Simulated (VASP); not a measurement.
# CuI (Cmcm) in VASP: a series of runs, part 2 of 2

VASP 6.6.1. The steps go on from the part before.

## Step 3: Single point, r2SCAN

This run uses another cell than the first one, of 31.92 Å³/atom.

POSCAR reads:

```
CuI
1.0
    3.8183178641     -3.7957329909      0.0000000000
    3.8183178641      3.7957329909      0.0000000000
    0.0000000000      0.0000000000      4.4052365043
Cu I
2 2
Direct
    0.4204388300      0.5795611700      0.7500000000
    0.5795611700      0.4204388300      0.2500000000
    0.7700426800      0.2299573200      0.7500000000
    0.2299573200      0.7700426800      0.2500000000
```

INCAR.step1 reads:

```
SYSTEM = CuI
ALGO = Normal ; EDIFF = 1E-4
ENCUT = 520 ; GGA = PE
ISMEAR = 0 ; LASPH = .TRUE.
LCHARG = .FALSE. ; LREAL = .FALSE.
LWAVE = .TRUE. ; NBANDS = 26
NELM = 60 ; PREC = Accurate
SIGMA = 0.01
```

INCAR.step2 reads:

```
SYSTEM = CuI
ALGO = Normal ; EDIFF = 1E-7
ENCUT = 520 ; ISIF = 2
ISMEAR = 0 ; ISTART = 1
LASPH = .TRUE. ; LCHARG = .TRUE.
LELF = .TRUE. ; LMIXTAU = .TRUE.
LREAL = .FALSE. ; LVHAR = .TRUE.
LWAVE = .FALSE. ; METAGGA = R2SCAN
NBANDS = 26 ; NELM = 60
PREC = Accurate ; SIGMA = 0.01
```

KPOINTS reads:

```
k-points
0
G
  4 4 6
  0 0 0
```

Potentials or basis: VASP PAW PBE potentials, release 64 (Cu, I).

The run is started by

```
cat potpaw_PBE.64/Cu/POTCAR potpaw_PBE.64/I/POTCAR > POTCAR
cp INCAR.step1 INCAR
mpirun -np 1 vasp_std > vasp.out
cp INCAR.step2 INCAR
mpirun -np 1 vasp_std > vasp.out
```

OUTCAR:

```text
SYSTEM = CuI
   EDIFF = 1E-7
   ENCUT = 520
   ISIF = 2
   ISMEAR = 0
   ISTART = 1
   LASPH = .TRUE.
   LREAL = .FALSE.
   METAGGA = R2SCAN
   NELM = 60
   PREC = Accurate

 ion  position               nearest neighbor table
   1  0.420  0.580  0.750-   2 2.51   2 2.51   4 2.63   4 2.63   3 2.65
   2  0.580  0.420  0.250-   1 2.51   1 2.51   3 2.63   3 2.63   4 2.65
   3  0.770  0.230  0.750-   2 2.63   2 2.63   1 2.65
   4  0.230  0.770  0.250-   1 2.63   1 2.63   2 2.65

  LATTYP: Found a base centered orthorhombic cell.
 ALAT       =     7.5914659818
 B/A-ratio  =     1.0059500690
 C/A-ratio  =     0.5802879859

  Lattice vectors:

 A1 = (  -3.8183178641,  -3.7957329909,   0.0000000000)
 A2 = (   3.8183178641,  -3.7957329909,   0.0000000000)
 A3 = (   0.0000000000,   0.0000000000,   4.4052365043)

Analysis of symmetry for initial positions (statically):
=====================================================================
 Subroutine PRICEL returns:
 Original cell was already a primitive cell.

 Routine SETGRP: Setting up the symmetry group for a
 base centered orthorhombic supercell.

 Subroutine GETGRP returns: Found  8 space group operations
 (whereof  4 operations were pure point group operations)
 out of a pool of  8 trial point group operations.

The static configuration has the point symmetry C_2h.
 The point group associated with its full space group is D_2h.

Analysis of symmetry for dynamics (positions and initial velocities):
=====================================================================
 Subroutine PRICEL returns:
 Original cell was already a primitive cell.

 Routine SETGRP: Setting up the symmetry group for a
 base centered orthorhombic supercell.

[... 123 lines left out ...]
   EFERMI =   0.00;   METHOD = LEGACY
   ISMEAR =     0;   SIGMA  =   0.01  broadening in eV -4-tet -1-fermi 0-gaus
   EFERMI_NEDOS =   21; number of points for ismear=-14 and -15
   IALGO  =     38    algorithm
   IMIX   =      4    mixing-type and parameters
     AMIX     =   0.40;   BMIX     =  1.00
     AMIX_MAG =   1.60;   BMIX_MAG =  1.00
  volume/ion in A,a.u.               =      31.92       215.43
  Fermi-wavevector in a.u.,A,eV,Ry     =   1.073462  2.028549 15.678275  1.152321
  Thomas-Fermi vector in A             =   2.209262
   LORBIT       =      0    0 simple, 1 ext, 2 COOP (PROOUT), +10 PAW based schemes
   METAGGA = R2SCAN    functional components
   LHFCALC =     F    Hartree Fock is set to
   AEXX    =    0.0000 exact exchange contribution
   IVDW    =     0    specifies the selected vdW correction
   LEPSILON=     F    determine dielectric tensor
   LRPA    =     F    only Hartree local field effects (RPA)
 non-spin polarized calculation
 Gauss-broadening in eV      SIGMA  =   0.01
  energy-cutoff  :      520.00
  volume of cell :      127.69
 maximum number of plane-waves:      3492
   NGX = 21   NGY = 21   NGZ = 17

 number of electron      36.0000008 magnetization

 Free energy of the ion-electron system (eV)
  ---------------------------------------------------
  ext. energy  EPLUGINS =         0.00000000
  ---------------------------------------------------
  free energy    TOTEN  =       -71.31873470 eV

  energy without entropy =      -71.31873470  energy(sigma->0) =      -71.31873470

 E-fermi :   3.0034     XC(G=0):  -8.7377

 val. band max:        2.9613736655   @ k =   0.0000   0.0000   0.0000
 cond. band min:       4.2846876877   @ k =   0.0000   0.0000   0.0000
 fundamental gap:      1.3233140222
 Fermi energy:         3.0034286009

 k-point     1 :       0.0000    0.0000    0.0000
  band No.  band energies     occupation
      1     -11.0148      2.00000
      2     -10.3658      2.00000
      3      -2.3944      2.00000
      4      -1.0633      2.00000
      5      -0.8579      2.00000
      6      -0.7675      2.00000
[... 685 lines left out ...]
     25      12.0351      0.00000
     26      12.0352      0.00000

 [... further k-points ...]

------------------------ aborting loop because EDIFF is reached ----------------------------------------

  FORCE on cell =-STRESS in cart. coord.  units (eV):
  Direction    XX          YY          ZZ          XY          YZ          ZX
  --------------------------------------------------------------------------------------
  -------------------------------------------------------------------------------------
  Total       -0.2512510     -2.3604553     -2.6390943      0.0000000      0.0000000      0.0000000
  in kB       -3.1524732    -29.6168871    -33.1130005      0.0000000      0.0000000      0.0000000
  external PRESSURE =     -21.9607869 kB  Pullay stress =       0.0000000 kB

 VOLUME and BASIS-vectors are now :
 -----------------------------------------------------------------------------
  energy-cutoff  :      520.00
  volume of cell :      127.69
      direct lattice vectors                 reciprocal lattice vectors
     3.818317864 -3.795732991  0.000000000     0.130947715 -0.131726863  0.000000000
     3.818317864  3.795732991  0.000000000     0.130947715  0.131726863  0.000000000
     0.000000000  0.000000000  4.405236504     0.000000000  0.000000000  0.227002568

 POSITION                                       TOTAL-FORCE (eV/Angst)
 -----------------------------------------------------------------------------------
      3.81832      0.60399      3.30393         0.000000     -0.079575     -0.000000
      3.81832     -0.60399      1.10131         0.000000      0.079575     -0.000000
      3.81832     -2.05002      3.30393         0.000000      0.498938      0.000000
      3.81832      2.05002      1.10131         0.000000     -0.498938      0.000000
 -----------------------------------------------------------------------------------
    total drift:                                0.000000     -0.000000      0.000000

  FREE ENERGIE OF THE ION-ELECTRON SYSTEM (eV)
  ---------------------------------------------------
  free  energy   TOTEN  =       -71.3187346992 eV

  energy  without entropy=      -71.3187346992  energy(sigma->0) =      -71.31873470
```

OUTCAR.step1:

```text
SYSTEM = CuI
   EDIFF = 1E-4
   ENCUT = 520
   GGA = PE
   ISMEAR = 0
   LASPH = .TRUE.
   LREAL = .FALSE.
   NELM = 60
[... 926 lines left out ...]
      3.81832     -0.60399      1.10131         0.000000      0.004226      0.000000
      3.81832     -2.05002      3.30393         0.000000      0.357626     -0.000000
      3.81832      2.05002      1.10131         0.000000     -0.357626     -0.000000
 -----------------------------------------------------------------------------------
    total drift:                                0.000000     -0.000000      0.000000

  FREE ENERGIE OF THE ION-ELECTRON SYSTEM (eV)
  ---------------------------------------------------
  free  energy   TOTEN  =       -10.9311477178 eV

  energy  without entropy=      -10.9311477178  energy(sigma->0) =      -10.93114772
```

Run time: 2.5 min. Hardware: 1 thread of Intel Xeon 6975P-C (Granite Rapids), shared host; peak memory 0.29 GiB.

Results:

```
Free energy            : -71.3187 eV
Pressure               : -2.2 GPa
Largest force          : 0.499 eV/Å
Band gap on the k mesh : 1.32 eV
```

Forces in eV/Å, atoms in the order of the input:
```
Cu   0.000 -0.080  0.000
Cu   0.000  0.080  0.000
I    0.000  0.499  0.000
I    0.000 -0.499  0.000
```

Stress tensor (GPa, compression positive):
```
-0.32  0.00  0.00
 0.00 -2.96  0.00
 0.00  0.00 -3.31
```

Levels at points of the mesh, in eV from the valence-band top:
| k point | band 15 | band 16 | band 17 | band 18 | band 19 | band 20 | band 21 | band 22 |
| --- | --- | --- | --- | --- | --- | --- | --- | --- |
| (0.00, 0.00, 0.00) | -1.59 | -1.34 | -0.80 | 0.00 | 1.32 | 2.25 | 2.79 | 5.08 |
| (0.50, 0.00, 0.00) | -1.58 | -1.27 | -1.15 | -0.31 | 3.06 | 3.11 | 3.84 | 4.44 |
| (0.50, 0.50, 0.00) | -1.57 | -1.05 | -0.67 | -0.16 | 1.98 | 3.09 | 4.63 | 5.30 |
| (0.00, 0.00, 0.50) | -1.58 | -1.58 | -1.50 | -1.50 | 3.80 | 3.80 | 4.27 | 4.27 |
| (0.50, 0.00, 0.50) | -1.58 | -1.58 | -1.29 | -1.29 | 2.53 | 2.53 | 3.94 | 3.94 |
| (0.50, 0.50, 0.50) | -1.56 | -1.56 | -1.46 | -1.46 | 4.08 | 4.08 | 4.92 | 4.92 |

Caveat: the PAW data sets were made with another functional, which shifts forces and pressure a little; spin-orbit coupling is left out, which moves the levels of the heavy elements.
